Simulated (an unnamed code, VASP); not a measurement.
# Zn2Sb3 in VASP and in the unnamed code

INCAR

```
SYSTEM = Zn2Sb3
PREC = Accurate
ENCUT = 600
EDIFF = 1E-7
ISMEAR = 0
SIGMA = 0.1
LREAL = .False.
LASPH = .True.
NELM = 60
ALGO = Normal
ISIF = 3
LWAVE = .False.
LCHARG = .False.
GGA = PE
IBRION = 2
NSW = 90
EDIFFG = -0.04
```

Contents of KPOINTS:

```
regular mesh
0
Gamma
  3 3 3
  0 0 0
```

File POSCAR:

```
Zn2Sb3
1.0
    3.3045618621      1.9078896806      6.0147988371
   -3.3045618621      1.9078896806      6.0147988371
    0.0000000000     -3.8157793614      6.0147988371
Zn Sb
4 6
Direct
    0.8521800000      0.8521800000      0.8521800000
    0.6478200000      0.6478200000      0.6478200000
    0.1478200000      0.1478200000      0.1478200000
    0.3521800000      0.3521800000      0.3521800000
    0.0562500000      0.4437500000      0.7500000000
    0.7500000000      0.0562500000      0.4437500000
    0.4437500000      0.7500000000      0.0562500000
    0.9437500000      0.5562500000      0.2500000000
    0.2500000000      0.9437500000      0.5562500000
    0.5562500000      0.2500000000      0.9437500000
```

Input for the unnamed code:

```yaml
crystal:
  lattice:
    - [3.3045618621, 1.9078896806, 6.0147988371]
    - [-3.3045618621, 1.9078896806, 6.0147988371]
    - [0.0, -3.8157793614, 6.0147988371]
  atoms:
    - { symbol: Zn, position: [0.85218, 0.85218, 0.85218] }
    - { symbol: Zn, position: [0.64782, 0.64782, 0.64782] }
    - { symbol: Zn, position: [0.14782, 0.14782, 0.14782] }
    - { symbol: Zn, position: [0.35218, 0.35218, 0.35218] }
    - { symbol: Sb, position: [0.05625, 0.44375, 0.75] }
    - { symbol: Sb, position: [0.75, 0.05625, 0.44375] }
    - { symbol: Sb, position: [0.44375, 0.75, 0.05625] }
    - { symbol: Sb, position: [0.94375, 0.55625, 0.25] }
    - { symbol: Sb, position: [0.25, 0.94375, 0.55625] }
    - { symbol: Sb, position: [0.55625, 0.25, 0.94375] }
basis:
  ecutwfc: 420
kpoints:
  mp_grid: { grid: [3, 3, 3] }
hamiltonian:
  xc: pbe
scf:
  occupations: { method: gaussian, width: 0.1 }
  lower_state_search: "off"
output:
  forces: true
  stress: true
  eigenvalues: true
relax:
  adjacent_minimum: "off"
  f_tol: 0.04
  max_steps: 70
  cell: { stress_tol: 0.4 }
```

Alike in both runs: task relaxation of cell and atoms; functional PBE; k mesh 3 × 3 × 3; occupations gaussian, width 0.1 eV; no spin polarisation.

```csv
,VASP,unnamed code
version,VASP 6.6.1,unnamed code
potentials or method,"VASP PAW PBE potentials, release 64 (Zn, Sb)","scalar-relativistic, plane waves, PAW"
plane-wave cutoff (eV),600,420
valence electrons in the cell,78,138
```

The unnamed code gave:

| Item | Value |
| --- | --- |
| gap on the k mesh at the Fermi level, each at its own relaxed structure (eV) | none |
| relaxed volume (Å³/atom) | 25.57 |
| relaxed length of the cell vector where the two differ most in proportion (Å) | 7.133 |

What did VASP give for the same quantities?

gap on the k mesh at the Fermi level, each at its own relaxed structure (eV): none; relaxed volume (Å³/atom): 25.46; relaxed length of the cell vector where the two differ most in proportion (Å): 7.106.

A gap of «none» marks a metal or a gap that the smearing closes. VASP's potentials hold 78 valence electrons a cell and the unnamed code's 138, so a difference there can come from the potentials and not from the codes.

The k mesh is coarse, so the values compare programs but aren't converged. Spin-orbit coupling is off throughout.

Time and hardware:

- unnamed code: 53 s of wall time on 1 thread of an Arm Neoverse V2, started by `dft run input.yaml --threads 1 --pin off --max-ram 2560MiB --backend cpu --events-out ev --progress --plain --runs-dir out`.

Each run was timed once on a shared host, so it is rough. The unnamed code's time covers its whole relaxation, of 6 steps. The unnamed code was a development build. These times show the scale of the cost.
